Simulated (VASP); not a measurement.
Set up this calculation in VASP 6.6.1, as the native input.

| Item | Value |
| --- | --- |
| Task | single point |
| Functional | LDA |
| Potentials or basis | VASP PAW LDA potentials, release 64 (Na_pv, F) |
| Cutoff | 600 eV |
| k mesh | 4 × 4 × 4 |
| Occupations | gaussian, width 0.01 eV |
| Spin | no spin polarisation |
| Dipole correction | no |
| Further INCAR settings | ALGO = Normal; EDIFF = 1e-06; NBANDS = 14 |

The structure of NaF lies in POSCAR:

```
NaF
1.0
    2.7934851994      0.0000000000      0.0000000000
    0.0000000000      2.7934851994      0.0000000000
    0.0000000000      0.0000000000      2.7934851994
Na F
1 1
Direct
    0.0000000000      0.0000000000      0.0000000000
    0.5000000000      0.5000000000      0.5000000000
```

These files were run (other wordings do the same):

INCAR

```
SYSTEM = NaF
ALGO     = Normal         ! electronic algorithm
EDIFF    = 1E-6           ! SCF threshold, eV
ENCUT    = 600            ! plane-wave cutoff, eV
GGA_COMPAT= .FALSE.      
ISIF     = 2              ! what is computed and relaxed
ISMEAR   = 0              ! smearing method
LASPH    = .TRUE.         ! aspherical terms in the spheres
LCHARG   = .FALSE.        ! write CHGCAR
LREAL    = .FALSE.        ! projectors in reciprocal space
LWAVE    = .FALSE.        ! write WAVECAR
NBANDS   = 14             ! bands
NELM     = 120            ! most SCF steps
PREC     = Accurate       ! precision mode
SIGMA    = 0.01           ! smearing width, eV
```

KPOINTS

```
k-points
0
G
  4 4 4
  0 0 0
```

Potentials or basis: VASP PAW LDA potentials, release 64 (Na_pv, F).

The run is started by

```bash
$ cat potpaw_LDA.64/Na_pv/POTCAR potpaw_LDA.64/F/POTCAR > POTCAR
$ mpirun -np 1 vasp_std > vasp.out
```

It gave:

```json
{
 "Pressure": "-3.7 GPa",
 "Band gap on the k mesh": "5.77 eV, indirect (least direct gap 6.12 eV)"
}
```

Caveat: the k points lie up to 0.56 Å⁻¹ apart.

It took 3.4 s on 1 thread of AMD EPYC 9R45 (Zen 5) (shared host), peak memory 0.08 GiB.
